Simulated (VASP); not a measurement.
# MgBeS3 (P-6m2) in VASP: single point with PBE

Aim: the single point of MgBeS3 with PBE.

Everything below comes from runs of VASP 6.6.1. Logs are shortened: lines on timing, memory, paths and dates and some standing lists are left out, and cuts for length are marked.

### Step 1. The cell of the first run

It takes space group P-6m2 (No. 187, hexagonal). The conventional cell has a = 4.822 Å, b = 4.822 Å, c = 4.492 Å, α = 90.00°, β = 90.00°, γ = 120.00°. Mg (site symmetry -6m2) has 9 S at 2.78 to 3.02 Å and 6 Be at 3.58 Å within 3.7 Å. Within 3.0 Å of Be (site symmetry -6m2) lie 8 S at 2.25 to 2.99 Å. S (site symmetry 3m) has 5 S at 2.17 to 3.02 Å and 3 Be at 2.99 Å and 3 Mg at 3.02 Å within 3.1 Å. S (site symmetry -6m2) has 2 Be at 2.25 Å and 3 Mg at 2.78 Å and 6 S at 3.02 Å within 3.1 Å.

The cell was generated, and may not be a known phase.

### Step 2. Single point, PBE

Input file INCAR:

```
SYSTEM = MgBeS3
PREC = Accurate
ENCUT = 600
EDIFF = 1E-6
ISMEAR = 0
SIGMA = 0.2
LREAL = .False.
LASPH = .True.
NELM = 120
ALGO = Normal
ISIF = 2
LWAVE = .False.
LCHARG = .True.
GGA = PE
LELF = .True.
LVHAR = .True.
NBANDS = 19
GGA_COMPAT = .False.
```

Input file KPOINTS:

```
Automatic mesh
0
Gamma
  4 4 3
  0 0 0
```

Input file POSCAR:

```
MgBeS3
1.0
    4.8215194131      0.0000000000      0.0000000000
   -2.4107597066      4.1755582966      0.0000000000
    0.0000000000      0.0000000000      4.4916129709
Mg Be S
1 1 3
Direct
    0.0000000000      0.0000000000      0.5000000000
    0.6666666667      0.3333333333      0.0000000000
    0.3333333333      0.6666666667      0.2420602277
    0.3333333333      0.6666666667      0.7579397723
    0.6666666667      0.3333333333      0.5000000000
```

Potentials or basis: VASP PAW PBE potentials, release 64 (Mg, Be, S).

The run is started by

```sh
$ cat potpaw_PBE.64/Mg/POTCAR potpaw_PBE.64/Be/POTCAR potpaw_PBE.64/S/POTCAR > POTCAR
$ mpirun -np 1 vasp_std > vasp.out
```

OUTCAR:

```text
SYSTEM = MgBeS3
   PREC = Accurate
   ENCUT = 600
   EDIFF = 1E-6
   ISMEAR = 0
   LREAL = .False.
   LASPH = .True.
   NELM = 120
   ISIF = 2
   GGA = PE

 ion  position               nearest neighbor table
   1  0.000  0.000  0.500-   5 2.78   5 2.78   5 2.78   3 3.02   4 3.02   3 3.02   4 3.02   3 3.02
                             4 3.02
   2  0.667  0.333  0.000-   5 2.25   5 2.25
   3  0.333  0.667  0.242-   4 2.17   4 2.32   1 3.02   1 3.02   1 3.02
   4  0.333  0.667  0.758-   3 2.17   3 2.32   1 3.02   1 3.02   1 3.02
   5  0.667  0.333  0.500-   2 2.25   2 2.25   1 2.78   1 2.78   1 2.78

  LATTYP: Found a hexagonal cell.
 ALAT       =     4.8215194131
 C/A-ratio  =     0.9315762493

  Lattice vectors:

 A1 = (   4.8215194131,   0.0000000000,   0.0000000000)
 A2 = (  -2.4107597066,   4.1755582966,   0.0000000000)
 A3 = (   0.0000000000,   0.0000000000,   4.4916129709)

Analysis of symmetry for initial positions (statically):
=====================================================================
 Subroutine PRICEL returns:
 Original cell was already a primitive cell.

 Routine SETGRP: Setting up the symmetry group for a
 hexagonal supercell.

 Subroutine GETGRP returns: Found 12 space group operations
 (whereof 12 operations were pure point group operations)
 out of a pool of 24 trial point group operations.

The static configuration has the point symmetry D_3h.

Analysis of symmetry for dynamics (positions and initial velocities):
=====================================================================
 Subroutine PRICEL returns:
 Original cell was already a primitive cell.

 Routine SETGRP: Setting up the symmetry group for a
 hexagonal supercell.

 Subroutine GETGRP returns: Found 12 space group operations
 (whereof 12 operations were pure point group operations)
 out of a pool of 24 trial point group operations.

The dynamic configuration has the point symmetry D_3h.

 Subroutine INISYM returns: Found 12 space group operations
 (whereof 12 operations are pure point group operations),
 and found     1 'primitive' translations

----------------------------------------------------------------------------------------

                                     Primitive cell

  volume of cell :      90.4276

  direct lattice vectors                    reciprocal lattice vectors
     4.821519413  0.000000000  0.000000000     0.207403500  0.119744466  0.000000000
    -2.410759707  4.175558297  0.000000000     0.000000000  0.239488933  0.000000000
     0.000000000  0.000000000  4.491612971     0.000000000  0.000000000  0.222637170

  length of vectors
     4.821519413  4.821519413  4.491612971     0.239488933  0.239488933  0.222637170

  position of ions in fractional coordinates (direct lattice)
     0.000000000  0.000000000  0.500000000
     0.666666667  0.333333333  0.000000000
     0.333333333  0.666666667  0.242060228
     0.333333333  0.666666667  0.757939772
     0.666666667  0.333333333  0.500000000

  ion indices of the primitive-cell ions
   primitive index   ion index
                 1           1
                 2           2
                 3           3
                 4           4
                 5           5

----------------------------------------------------------------------------------------

 KPOINTS: Automatic mesh

Automatic generation of k-mesh.
 Grid dimensions read from file:
 generate k-points for:    4    4    3

 Generating k-lattice:

  Cartesian coordinates                     Fractional coordinates (reciprocal lattice)
     0.051850875  0.029936117  0.000000000     0.250000000 -0.000000000  0.000000000
     0.000000000  0.059872233  0.000000000     0.000000000  0.250000000  0.000000000
     0.000000000  0.000000000  0.074212390     0.000000000  0.000000000  0.333333333

  Length of vectors
     0.059872233  0.059872233  0.074212390

  Shift w.r.t. Gamma in fractional coordinates (k-lattice)
     0.000000000  0.000000000  0.000000000

 Subroutine IBZKPT returns following result:
 ===========================================

 Found      8 irreducible k-points:

 Following reciprocal coordinates:
            Coordinates               Weight
  0.000000  0.000000  0.000000      1.000000
  0.250000  0.000000  0.000000      6.000000
  0.500000  0.000000  0.000000      3.000000
  0.250000  0.250000  0.000000      6.000000
  0.000000  0.000000  0.333333      2.000000
  0.250000  0.000000  0.333333     12.000000
  0.500000  0.000000  0.333333      6.000000
  0.250000  0.250000  0.333333     12.000000
   k-points           NKPTS =      8   k-points in BZ     NKDIM =      8   number of bands    NBANDS=     19
   number of dos      NEDOS =    301   number of ions     NIONS =      5
   total plane-waves  NPLWV =  57600
   dimension x,y,z NGX =    40 NGY =   40 NGZ =   36
   dimension x,y,z NGXF=    80 NGYF=   80 NGZF=   72
   ions per type =               1   1   3
   NGX,Y,Z   is equivalent  to a cutoff of  13.79, 13.79, 13.32 a.u.
   NGXF,Y,Z  is equivalent  to a cutoff of  27.58, 27.58, 26.65 a.u.
 SYSTEM =  MgBeS3
   PREC   = accura    normal or accurate (medium, high low for compatibility)
   ISTART =      0    job   : 0-new  1-cont  2-samecut
   ICHARG =      2    charge: 1-file 2-atom 10-const
   ISPIN  =      1    spin polarized calculation?
   LNONCOLLINEAR =      F non collinear calculations
   LSORBIT =      F    spin-orbit coupling
   LASPH  =      T    aspherical Exc in radial PAW
   ENCUT  =  600.0 eV  44.10 Ry    6.64 a.u.   9.63  9.63  8.97*2*pi/ulx,y,z
   NELM   =    120;   NELMIN=  2; NELMDL= -5     # of ELM steps
   EDIFF  = 0.1E-05   stopping-criterion for ELM
   LREAL  =      F    real-space projection
   EDIFFG = 0.1E-04   stopping-criterion for IOM
   NSW    =      0    number of steps for IOM
   IBRION =     -1    ionic relax: 0-MD 1-quasi-New 2-CG
   NFREE  =      0    steps in history (QN), initial steepest desc. (CG)
   ISIF   =      2    stress and relaxation
   ISYM   =      2    0-nonsym 1-usesym 2-fastsym
   POTIM  = 0.5000    time-step for ionic-motion
   TEBEG  =    0.0;   TEEND  =   0.0 temperature during run
   PSTRESS=    0.0 pullay stress
   NELECT =      22.0000    total number of electrons
   NUPDOWN=      -1.0000    fix difference up-down
   EMIN   =  10.00;   EMAX   =-10.00  energy-range for DOS
   EFERMI =   0.00;   METHOD = LEGACY
   ISMEAR =     0;   SIGMA  =   0.20  broadening in eV -4-tet -1-fermi 0-gaus
   EFERMI_NEDOS =   21; number of points for ismear=-14 and -15
   IALGO  =     38    algorithm
   IMIX   =      4    mixing-type and parameters
     AMIX     =   0.40;   BMIX     =  1.00
     AMIX_MAG =   1.60;   BMIX_MAG =  1.00
  volume/ion in A,a.u.               =      18.09       122.05
  Fermi-wavevector in a.u.,A,eV,Ry     =   1.021995  1.931291 14.210930  1.044474
  Thomas-Fermi vector in A             =   2.155650
   LORBIT       =      0    0 simple, 1 ext, 2 COOP (PROOUT), +10 PAW based schemes
   GGA     = PE    functional components
   LHFCALC =     F    Hartree Fock is set to
   AEXX    =    0.0000 exact exchange contribution
   IVDW    =     0    specifies the selected vdW correction
   LEPSILON=     F    determine dielectric tensor
   LRPA    =     F    only Hartree local field effects (RPA)
 non-spin polarized calculation
 Gauss-broadening in eV      SIGMA  =   0.20
  energy-cutoff  :      600.00
  volume of cell :       90.43
 maximum number of plane-waves:      3054
 NGX is ok and might be reduce to    40

 number of electron      21.9999999 magnetization

 Free energy of the ion-electron system (eV)
  ---------------------------------------------------
  ext. energy  EPLUGINS =         0.00000000
  ---------------------------------------------------
  free energy    TOTEN  =       -16.74740767 eV

  energy without entropy =      -16.68328377  energy(sigma->0) =      -16.71534572

 E-fermi :   5.2049     XC(G=0):  -9.4613

 val. band max:        5.2024545814   @ k =   0.2500   0.2500   0.0000
 cond. band min:       5.3355217017   @ k =   0.2500   0.2500   0.0000
 fundamental gap:      0.1330671203
 Fermi energy:         5.2048910926

 k-point     1 :       0.0000    0.0000    0.0000
  band No.  band energies     occupation
      1     -10.7957      2.00000
      2      -7.4735      2.00000
      3      -4.7908      2.00000
      4      -2.4476      2.00000
      5      -0.2692      2.00000
      6      -0.2692      2.00000
[... 11 lines left out ...]
     18      11.3340      0.00000
     19      11.8070      0.00000

 k-point     2 :       0.2500    0.0000    0.0000
  band No.  band energies     occupation
      1     -10.6266      2.00000
      2      -7.7630      2.00000
      3      -4.6946      2.00000
      4      -2.5565      2.00000
      5      -0.6735      2.00000
      6      -0.3328      2.00000
[... 11 lines left out ...]
     18      11.7358      0.00000
     19      11.7815      0.00000

 k-point     3 :       0.5000    0.0000    0.0000
  band No.  band energies     occupation
      1     -10.4219      2.00000
      2      -8.0826      2.00000
      3      -4.5903      2.00000
      4      -2.6197      2.00000
      5      -0.9628      2.00000
      6      -0.6324      2.00000
[... 11 lines left out ...]
     18      11.8927      0.00000
     19      12.5129      0.00000

 k-point     4 :       0.2500    0.2500    0.0000
  band No.  band energies     occupation
      1     -10.4242      2.00000
      2      -8.0727      2.00000
      3      -4.5908      2.00000
      4      -2.5974      2.00000
      5      -1.5902      2.00000
      6       0.0706      2.00000
[... 11 lines left out ...]
     18      11.9231      0.00000
     19      12.4304      0.00000

 k-point     5 :       0.0000    0.0000    0.3333
  band No.  band energies     occupation
      1     -10.0997      2.00000
      2      -8.2543      2.00000
      3      -6.4595      2.00000
      4      -0.1885      2.00000
      5       0.3633      2.00000
      6       0.3633      2.00000
[... 11 lines left out ...]
     18      11.7522      0.00000
     19      11.7522      0.00000

 k-point     6 :       0.2500    0.0000    0.3333
  band No.  band energies     occupation
      1      -9.9193      2.00000
      2      -8.1868      2.00000
      3      -6.8409      2.00000
      4      -0.8085      2.00000
      5      -0.0463      2.00000
      6       0.4216      2.00000
[... 11 lines left out ...]
     18      11.0172      0.00000
     19      11.5777      0.00000

 k-point     7 :       0.5000    0.0000    0.3333
  band No.  band energies     occupation
      1      -9.6987      2.00000
      2      -8.1097      2.00000
      3      -7.2491      2.00000
      4      -1.2491      2.00000
      5      -0.3363      2.00000
      6       0.1995      2.00000
[... 11 lines left out ...]
     18      11.0022      0.00000
     19      11.6160      0.00000

 k-point     8 :       0.2500    0.2500    0.3333
  band No.  band energies     occupation
      1      -9.7013      2.00000
      2      -8.1089      2.00000
      3      -7.2385      2.00000
      4      -1.1861      2.00000
      5      -0.9147      2.00000
      6       1.1790      2.00000
[... 11 lines left out ...]
     18      11.3432      0.00000
     19      12.2202      0.00000

------------------------ aborting loop because EDIFF is reached ----------------------------------------

  FORCE on cell =-STRESS in cart. coord.  units (eV):
  Direction    XX          YY          ZZ          XY          YZ          ZX
  --------------------------------------------------------------------------------------
  -------------------------------------------------------------------------------------
  Total       -0.0704401     -0.0704401     -0.1695907      0.0000000      0.0000000      0.0000000
  in kB       -1.2480431     -1.2480431     -3.0047740      0.0000000      0.0000000      0.0000000
  external PRESSURE =      -1.8336201 kB  Pullay stress =       0.0000000 kB

 VOLUME and BASIS-vectors are now :
 -----------------------------------------------------------------------------
  energy-cutoff  :      600.00
  volume of cell :       90.43
      direct lattice vectors                 reciprocal lattice vectors
     4.821519413  0.000000000  0.000000000     0.207403500  0.119744466  0.000000000
    -2.410759707  4.175558297  0.000000000     0.000000000  0.239488933  0.000000000
     0.000000000  0.000000000  4.491612971     0.000000000  0.000000000  0.222637170

 POSITION                                       TOTAL-FORCE (eV/Angst)
 -----------------------------------------------------------------------------------
      0.00000      0.00000      2.24581        -0.000000      0.000000      0.000000
      2.41076      1.39185      0.00000        -0.000000      0.000000      0.000000
     -0.00000      2.78371      1.08724         0.000000      0.000000     -0.081082
     -0.00000      2.78371      3.40437         0.000000     -0.000000      0.081082
      2.41076      1.39185      2.24581         0.000000      0.000000      0.000000
 -----------------------------------------------------------------------------------
    total drift:                                0.000000     -0.000000      0.000000

  FREE ENERGIE OF THE ION-ELECTRON SYSTEM (eV)
  ---------------------------------------------------
  free  energy   TOTEN  =       -16.7474076730 eV

  energy  without entropy=      -16.6832837694  energy(sigma->0) =      -16.71534572
```

It took 22 s on 1 thread of Intel Xeon 8481C, shared host; peak memory 0.24 GiB.

Results:

```
Free energy            : -16.7474 eV
Pressure               : -0.2 GPa
Largest force          : 0.081 eV/Å
Band gap on the k mesh : zero (bands 11 and 12 overlap by 0.49 eV)
```

Forces on the atoms (eV/Å):
```
Mg   0.000  0.000  0.000
Be   0.000  0.000  0.000
S    0.000  0.000 -0.081
S    0.000  0.000  0.081
S    0.000  0.000  0.000
```

Caveat: the k points lie up to 0.47 Å⁻¹ apart; semilocal functionals underestimate gaps, and a narrow one can read as zero.

The gap in the log of VASP goes by the Fermi energy; the results here count the filled bands.